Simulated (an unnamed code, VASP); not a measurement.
**Two plane-wave programs on Sn3TeO2**

```
CELL_PARAMETERS angstrom
4.26810 0.00000 0.00000
-2.13405 3.69628 0.00000
0.00000 0.00000 8.54838
ATOMIC_POSITIONS crystal
Sn 0.00000 0.00000 0.50000
Sn 0.33333 0.66667 0.00000
Sn 0.33333 0.66667 0.50000
Te 0.00000 0.00000 0.00000
O 0.66667 0.33333 0.23765
O 0.66667 0.33333 0.76235
```

Change from the starting cell: species swapped into the Ce2CoSi3 type (P-6m2, No. 187).

Alike in both runs: task relaxation of cell and atoms; functional PBE; k mesh 6 × 6 × 2; occupations gaussian, width 0.1 eV; no spin polarisation.

```csv
,VASP,unnamed code
version,VASP 6.6.1,unnamed code
potentials or method,"VASP PAW PBE potentials, release 64 (Sn_d, Te, O)","scalar-relativistic, plane waves, PAW"
plane-wave cutoff (eV),600,420
valence electrons in the cell,60,70
```

```tsv
	VASP	unnamed code	unnamed code less VASP
gap on the k mesh at the Fermi level, each at its own relaxed structure (eV)	none	none	-
relaxed volume (Å³/atom)	21.67	21.72	+0.043
relaxed length of the cell vector where the two differ most in proportion (Å)	6.384	6.393	+0.0090
```

A gap of «none» marks a metal or a gap that the smearing closes. VASP's potentials hold 60 valence electrons a cell and the unnamed code's 70, so a difference there can come from the potentials and not from the codes.

The k mesh is coarse, so the values compare programs but aren't converged. Neither program's run includes spin-orbit coupling.

How long it took:

|  | VASP | unnamed code |
| --- | --- | --- |
| wall time | not given | 85 s |
| run on | 1 core | 1 thread |
| processor | virtual AMD Turin | Arm Neoverse V2 |
| launch command | `mpirun -np 1 vasp_std > vasp.out` | `dft run input.yaml --threads 1 --pin off --max-ram 2560MiB --backend cpu --events-out ev --progress --plain --runs-dir out` |

Each run was timed once on a shared host, so it is rough. The unnamed code's time covers its whole relaxation, of 12 steps. The unnamed code was a development build.
